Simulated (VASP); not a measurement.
# ZrS (Fm-3m) in VASP: further runs

ZrS is run at these levels: r2SCAN; tasks: single point.

Everything below comes from runs of VASP 6.6.1. Logs are shortened: lines on timing, memory, paths and dates and some standing lists are left out, and cuts for length are marked.

### 1 The cell of the first run

The structure is cubic, space group Fm-3m (No. 225). The conventional cell has a = 5.226 Å, b = 5.226 Å, c = 5.226 Å, α = 90.00°, β = 90.00°, γ = 90.00°. Within 3.4 Å of Zr (site symmetry m-3m) lie 6 S at 2.61 Å. Within 3.4 Å of S (site symmetry m-3m) lie 6 Zr at 2.61 Å.

### 2 Single point, r2SCAN

Input file POSCAR:

```
ZrS
1.0
    0.0000000000      2.6131498556      2.6131498556
    2.6131498556      0.0000000000      2.6131498556
    2.6131498556      2.6131498556      0.0000000000
Zr S
1 1
Direct
    0.0000000000      0.0000000000      0.0000000000
    0.5000000000      0.5000000000      0.5000000000
```

Input file INCAR.step1:

```
PREC = Accurate
ENCUT = 520
ISMEAR = -1
SIGMA = 0.1
LREAL = False
LASPH = True
NELM = 80
NBANDS = 16
GGA = PE
ALGO = Normal
EDIFF = 1E-4
LWAVE = True
LCHARG = False
```

Input file INCAR.step2:

```
PREC = Accurate
ENCUT = 520
EDIFF = 1E-6
ISMEAR = -1
SIGMA = 0.1
LREAL = False
LASPH = True
NELM = 80
ALGO = Normal
ISIF = 2
LWAVE = False
LCHARG = False
METAGGA = R2SCAN
LMIXTAU = True
NBANDS = 16
ISTART = 1
```

Input file KPOINTS:

```
Automatic mesh
0
Gamma
  10 10 10
```

Potentials or basis: VASP PAW PBE potentials, release 64 (Zr_sv, S).

Command:

```bash
$ cat potpaw_PBE.64/Zr_sv/POTCAR potpaw_PBE.64/S/POTCAR > POTCAR
$ cp INCAR.step1 INCAR
$ mpirun -np 1 vasp_std > vasp.out
$ cp INCAR.step2 INCAR
$ mpirun -np 1 vasp_std > vasp.out
```

OUTCAR:

```text
PREC = Accurate
   ENCUT = 520
   EDIFF = 1E-6
   ISMEAR = -1
   LREAL = False
   LASPH = True
   NELM = 80
   ISIF = 2
   METAGGA = R2SCAN
   ISTART = 1

 ion  position               nearest neighbor table
   1  0.000  0.000  0.000-   2 2.61   2 2.61   2 2.61   2 2.61   2 2.61   2 2.61
   2  0.500  0.500  0.500-   1 2.61   1 2.61   1 2.61   1 2.61   1 2.61   1 2.61

  LATTYP: Found a face centered cubic cell.
 ALAT       =     5.2262997112

  Lattice vectors:

 A1 = (   0.0000000000,   2.6131498556,   2.6131498556)
 A2 = (   2.6131498556,   0.0000000000,   2.6131498556)
 A3 = (   2.6131498556,   2.6131498556,   0.0000000000)

Analysis of symmetry for initial positions (statically):
=====================================================================
 Subroutine PRICEL returns:
 Original cell was already a primitive cell.

 Routine SETGRP: Setting up the symmetry group for a
 face centered cubic supercell.

 Subroutine GETGRP returns: Found 48 space group operations
 (whereof 48 operations were pure point group operations)
 out of a pool of 48 trial point group operations.

The static configuration has the point symmetry O_h .

Analysis of symmetry for dynamics (positions and initial velocities):
=====================================================================
 Subroutine PRICEL returns:
 Original cell was already a primitive cell.

 Routine SETGRP: Setting up the symmetry group for a
 face centered cubic supercell.

 Subroutine GETGRP returns: Found 48 space group operations
 (whereof 48 operations were pure point group operations)
 out of a pool of 48 trial point group operations.

The dynamic configuration has the point symmetry O_h .

 Subroutine INISYM returns: Found 48 space group operations
 (whereof 48 operations are pure point group operations),
 and found     1 'primitive' translations

----------------------------------------------------------------------------------------

                                     Primitive cell

  volume of cell :      35.6881

  direct lattice vectors                    reciprocal lattice vectors
     0.000000000  2.613149856  2.613149856    -0.191339964  0.191339964  0.191339964
     2.613149856  0.000000000  2.613149856     0.191339964 -0.191339964  0.191339964
     2.613149856  2.613149856  0.000000000     0.191339964  0.191339964 -0.191339964

  length of vectors
     3.695551966  3.695551966  3.695551966     0.331410540  0.331410540  0.331410540

  position of ions in fractional coordinates (direct lattice)
     0.000000000  0.000000000  0.000000000
     0.500000000  0.500000000  0.500000000

  ion indices of the primitive-cell ions
   primitive index   ion index
                 1           1
                 2           2

----------------------------------------------------------------------------------------

 KPOINTS: Automatic mesh

Automatic generation of k-mesh.
 Grid dimensions read from file:
 generate k-points for:   10   10   10

 Generating k-lattice:

  Cartesian coordinates                     Fractional coordinates (reciprocal lattice)
    -0.019133996  0.019133996  0.019133996     0.100000000  0.000000000  0.000000000
     0.019133996 -0.019133996  0.019133996     0.000000000  0.100000000  0.000000000
     0.019133996  0.019133996 -0.019133996     0.000000000  0.000000000  0.100000000

  Length of vectors
     0.033141054  0.033141054  0.033141054

  Shift w.r.t. Gamma in fractional coordinates (k-lattice)
     0.000000000  0.000000000  0.000000000

 Subroutine IBZKPT returns following result:
 ===========================================

 Found     47 irreducible k-points:

 Following reciprocal coordinates:
            Coordinates               Weight
  0.000000  0.000000  0.000000      1.000000
  0.100000  0.000000  0.000000      8.000000
  0.200000  0.000000  0.000000      8.000000
  0.300000  0.000000  0.000000      8.000000
  0.400000  0.000000  0.000000      8.000000
  0.500000  0.000000  0.000000      4.000000
[... 16 lines left out ...]
  0.300000  0.300000  0.000000      6.000000
  0.400000  0.300000  0.000000     24.000000
 [... further k-points ...]
   k-points           NKPTS =     47   k-points in BZ     NKDIM =     47   number of bands    NBANDS=     16
   number of dos      NEDOS =    301   number of ions     NIONS =      2
   total plane-waves  NPLWV =  21952
   dimension x,y,z NGX =    28 NGY =   28 NGZ =   28
   dimension x,y,z NGXF=    56 NGYF=   56 NGZF=   56
   ions per type =               1   1
   NGX,Y,Z   is equivalent  to a cutoff of  12.60, 12.60, 12.60 a.u.
   NGXF,Y,Z  is equivalent  to a cutoff of  25.19, 25.19, 25.19 a.u.
 SYSTEM =  unknown system
   PREC   = accura    normal or accurate (medium, high low for compatibility)
   ISTART =      1    job   : 0-new  1-cont  2-samecut
   ICHARG =      0    charge: 1-file 2-atom 10-const
   ISPIN  =      1    spin polarized calculation?
   LNONCOLLINEAR =      F non collinear calculations
   LSORBIT =      F    spin-orbit coupling
   LASPH  =      T    aspherical Exc in radial PAW
   ENCUT  =  520.0 eV  38.22 Ry    6.18 a.u.   6.87  6.87  6.87*2*pi/ulx,y,z
   NELM   =     80;   NELMIN=  2; NELMDL=  0     # of ELM steps
   EDIFF  = 0.1E-05   stopping-criterion for ELM
   LREAL  =      F    real-space projection
   EDIFFG = 0.1E-04   stopping-criterion for IOM
   NSW    =      0    number of steps for IOM
   IBRION =     -1    ionic relax: 0-MD 1-quasi-New 2-CG
   NFREE  =      0    steps in history (QN), initial steepest desc. (CG)
   ISIF   =      2    stress and relaxation
   ISYM   =      2    0-nonsym 1-usesym 2-fastsym
   POTIM  = 0.5000    time-step for ionic-motion
   TEBEG  =    0.0;   TEEND  =   0.0 temperature during run
   PSTRESS=    0.0 pullay stress
   NELECT =      18.0000    total number of electrons
   NUPDOWN=      -1.0000    fix difference up-down
   EMIN   =  10.00;   EMAX   =-10.00  energy-range for DOS
   EFERMI =   0.00;   METHOD = LEGACY
   ISMEAR =    -1;   SIGMA  =   0.10  broadening in eV -4-tet -1-fermi 0-gaus
   EFERMI_NEDOS =   21; number of points for ismear=-14 and -15
   IALGO  =     38    algorithm
   IMIX   =      4    mixing-type and parameters
     AMIX     =   0.40;   BMIX     =  1.00
     AMIX_MAG =   1.60;   BMIX_MAG =  1.00
  volume/ion in A,a.u.               =      17.84       120.42
  Fermi-wavevector in a.u.,A,eV,Ry     =   1.303141  2.462579 23.105087  1.698176
  Thomas-Fermi vector in A             =   2.434163
   LORBIT       =      0    0 simple, 1 ext, 2 COOP (PROOUT), +10 PAW based schemes
   METAGGA = R2SCAN    functional components
   LHFCALC =     F    Hartree Fock is set to
   AEXX    =    0.0000 exact exchange contribution
   IVDW    =     0    specifies the selected vdW correction
   LEPSILON=     F    determine dielectric tensor
   LRPA    =     F    only Hartree local field effects (RPA)
 non-spin polarized calculation
  energy-cutoff  :      520.00
  volume of cell :       35.69
 maximum number of plane-waves:       982
   NGX = 13   NGY = 13   NGZ = 13

 number of electron      17.9999999 magnetization

 Free energy of the ion-electron system (eV)
  ---------------------------------------------------
  ext. energy  EPLUGINS =         0.00000000
  ---------------------------------------------------
  free energy    TOTEN  =       -33.91083351 eV

  energy without entropy =      -33.87110744  energy(sigma->0) =      -33.89097047

 E-fermi :  11.1286     XC(G=0): -12.0378

 val. band max:       11.0553351556   @ k =  -0.3000   0.1000   0.0000
 cond. band min:      11.1396346549   @ k =  -0.3000   0.4000   0.2000
 fundamental gap:      0.0842994993
 Fermi energy:        11.1286114820

 k-point     1 :       0.0000    0.0000    0.0000
  band No.  band energies     occupation
      1     -40.7420      2.00000
      2     -18.0232      2.00000
      3     -18.0232      2.00000
      4     -18.0231      2.00000
      5      -5.7580      2.00000
      6       7.1142      2.00000
[... 8 lines left out ...]
     15      18.8088      0.00000
     16      23.7218      0.00000

 k-point     2 :       0.1000    0.0000    0.0000
  band No.  band energies     occupation
      1     -40.7392      2.00000
      2     -18.0611      2.00000
      3     -18.0262      2.00000
      4     -18.0262      2.00000
      5      -5.6251      2.00000
      6       6.4155      2.00000
[... 8 lines left out ...]
     15      19.2121      0.00000
     16      22.9897      0.00000

 k-point     3 :       0.2000    0.0000    0.0000
  band No.  band energies     occupation
      1     -40.7319      2.00000
      2     -18.1587      2.00000
      3     -18.0342      2.00000
      4     -18.0342      2.00000
      5      -5.2613      2.00000
      6       5.0917      2.00000
[... 8 lines left out ...]
     15      19.6911      0.00000
     16      21.8319      0.00000

 k-point     4 :       0.3000    0.0000    0.0000
  band No.  band energies     occupation
      1     -40.7228      2.00000
      2     -18.2759      2.00000
      3     -18.0440      2.00000
      4     -18.0440      2.00000
      5      -4.7687      2.00000
      6       3.8139      2.00000
[... 8 lines left out ...]
     15      19.7346      0.00000
     16      19.9815      0.00000
[... 324 lines left out ...]
 k-point    22 :      -0.2000    0.2000    0.0000
  band No.  band energies     occupation
      1     -40.7197      2.00000
      2     -18.2541      2.00000
      3     -18.1108      2.00000
      4     -18.0397      2.00000
      5      -4.7252      2.00000
      6       3.7364      2.00000
[... 8 lines left out ...]
     15      19.3707      0.00000
     16      20.0773      0.00000

 k-point    23 :       0.3000    0.3000    0.0000
  band No.  band energies     occupation
      1     -40.7167      2.00000
      2     -18.2336      2.00000
      3     -18.0993      2.00000
      4     -18.0993      2.00000
      5      -4.9146      2.00000
      6       3.8087      2.00000
[... 8 lines left out ...]
     15      19.4598      0.00000
     16      20.3455      0.00000

 k-point    24 :       0.4000    0.3000    0.0000
  band No.  band energies     occupation
      1     -40.7109      2.00000
      2     -18.2747      2.00000
      3     -18.1216      2.00000
      4     -18.1113      2.00000
      5      -4.7972      2.00000
      6       3.8219      2.00000
[... 8 lines left out ...]
     15      19.0308      0.00000
     16      20.3645      0.00000

 [... further k-points ...]

------------------------ aborting loop because EDIFF is reached ----------------------------------------

  FORCE on cell =-STRESS in cart. coord.  units (eV):
  Direction    XX          YY          ZZ          XY          YZ          ZX
  --------------------------------------------------------------------------------------
  -------------------------------------------------------------------------------------
  Total       -0.0192049     -0.0192049     -0.0192049      0.0000000      0.0000000      0.0000000
  in kB       -0.8621823     -0.8621823     -0.8621823      0.0000000      0.0000000      0.0000000
  external PRESSURE =      -0.8621823 kB  Pullay stress =       0.0000000 kB

 VOLUME and BASIS-vectors are now :
 -----------------------------------------------------------------------------
  energy-cutoff  :      520.00
  volume of cell :       35.69
      direct lattice vectors                 reciprocal lattice vectors
     0.000000000  2.613149856  2.613149856    -0.191339964  0.191339964  0.191339964
     2.613149856  0.000000000  2.613149856     0.191339964 -0.191339964  0.191339964
     2.613149856  2.613149856  0.000000000     0.191339964  0.191339964 -0.191339964

 POSITION                                       TOTAL-FORCE (eV/Angst)
 -----------------------------------------------------------------------------------
      0.00000      0.00000      0.00000        -0.000000      0.000000     -0.000000
      2.61315      2.61315      2.61315         0.000000      0.000000      0.000000
 -----------------------------------------------------------------------------------
    total drift:                                0.000000      0.000000      0.000000

  FREE ENERGIE OF THE ION-ELECTRON SYSTEM (eV)
  ---------------------------------------------------
  free  energy   TOTEN  =       -33.9108335086 eV

  energy  without entropy=      -33.8711074390  energy(sigma->0) =      -33.89097047
```

Wall time 1.9 min (1 thread of Intel Xeon 8259CL, shared host); peak memory 0.18 GiB.

Results:

```
Free energy            : -33.9108 eV
Pressure               : -0.1 GPa
Band gap on the k mesh : zero (bands 9 and 10 overlap by 2.98 eV)
```

Caveat: the PAW data sets were made with another functional, which shifts forces and pressure a little.

### 3 Single point, r2SCAN

This run uses another cell than the first one, of 16.77 Å³/atom.

Input file POSCAR:

```
ZrS
1.0
    0.0000000000      2.5598053000      2.5598053000
    2.5598053000      0.0000000000      2.5598053000
    2.5598053000      2.5598053000      0.0000000000
Zr S
1 1
Direct
    0.0000000000      0.0000000000      0.0000000000
    0.5000000000      0.5000000000      0.5000000000
```

Input file INCAR.step1:

```
  PREC = Accurate
  ENCUT = 520
  ISMEAR = -1
  SIGMA = 0.1
  LREAL = False
  LASPH = True
  NELM = 80
  NBANDS = 16
  GGA = PE
  ALGO = Normal
  EDIFF = 1E-4
  LWAVE = True
  LCHARG = False
```

Input file INCAR.step2:

```
  PREC = Accurate
  ENCUT = 520
  EDIFF = 1E-6
  ISMEAR = -1
  SIGMA = 0.1
  LREAL = False
  LASPH = True
  NELM = 80
  ALGO = Normal
  ISIF = 2
  LWAVE = False
  LCHARG = True
  METAGGA = R2SCAN
  LMIXTAU = True
  LELF = True
  LVHAR = True
  NBANDS = 16
  ISTART = 1
```

Input file KPOINTS:

```
regular mesh
0
Gamma
  11 11 11
```

Potentials or basis: VASP PAW PBE potentials, release 64 (Zr_sv, S).

Command:

```bash
$ cat potpaw_PBE.64/Zr_sv/POTCAR potpaw_PBE.64/S/POTCAR > POTCAR
$ cp INCAR.step1 INCAR
$ mpirun -np 1 vasp_std > vasp.out
$ cp INCAR.step2 INCAR
$ mpirun -np 1 vasp_std > vasp.out
```

Wall time 3.6 min (1 thread of Intel Xeon 8259CL, shared host); peak memory 0.18 GiB.

Results (log left out):

```
Free energy            : -33.8355 eV
Pressure               : 9.9 GPa
Band gap on the k mesh : zero (bands 9 and 10 overlap by 3.09 eV)
```

Levels at points of the mesh, in eV from the Fermi level:
```csv
k point,band 6,band 7,band 8,band 9,band 10,band 11,band 12,band 13
"(0.00, 0.00, 0.00)",-4.00,-4.00,-4.00,-1.60,-1.60,-1.60,-0.79,-0.79
```

Caveat: the cell stands under pressure; the PAW data sets were made with another functional, which shifts forces and pressure a little.

### 4 Single point, r2SCAN

This run uses another cell than the first one, of 17.13 Å³/atom.

Input file POSCAR:

```
ZrS
1.0
    0.0000000000      2.5778326900      2.5778326900
    2.5778326900      0.0000000000      2.5778326900
    2.5778326900      2.5778326900      0.0000000000
Zr S
1 1
Direct
    0.0000000000      0.0000000000      0.0000000000
    0.5000000000      0.5000000000      0.5000000000
```

Input file INCAR.step1:

```
PREC = Accurate
ENCUT = 520
ISMEAR = -1
SIGMA = 0.1
LREAL = False
LASPH = True
NELM = 80
NBANDS = 16
GGA = PE
ALGO = Normal
EDIFF = 1E-4
LWAVE = True
LCHARG = False
```

Input file INCAR.step2:

```
PREC = Accurate
ENCUT = 520
EDIFF = 1E-6
ISMEAR = -1
SIGMA = 0.1
LREAL = False
LASPH = True
NELM = 80
ALGO = Normal
ISIF = 2
LWAVE = False
LCHARG = False
METAGGA = R2SCAN
LMIXTAU = True
NBANDS = 16
ISTART = 1
```

Input file KPOINTS:

```
Automatic mesh
0
Gamma
  11 11 11
```

Command:

```bash
$ cat potpaw_PBE.64/Zr_sv/POTCAR potpaw_PBE.64/S/POTCAR > POTCAR
$ cp INCAR.step1 INCAR
$ mpirun -np 1 vasp_std > vasp.out
$ cp INCAR.step2 INCAR
$ mpirun -np 1 vasp_std > vasp.out
```

Wall time 2.8 min (1 thread of Intel Xeon 8259CL, shared host); peak memory 0.18 GiB.

The run converged. Its results:

| Item | Value |
| --- | --- |
| Free energy | -33.8716 eV |
| Pressure | 6.3 GPa |
| Band gap on the k mesh | zero (bands 9 and 10 overlap by 3.00 eV) |

Levels at points of the mesh, in eV from the Fermi level:
```csv
k point,band 7,band 8,band 9,band 10,band 11,band 12
"(0.00, 0.00, 0.00)",-4.00,-4.00,-1.55,-1.55,-1.55,-0.76
```

Caveat: the cell stands under pressure; the PAW data sets were made with another functional, which shifts forces and pressure a little.

(Part 1 of 2 ends here.)

The gap in the log of VASP goes by the Fermi energy; the results here count the filled bands.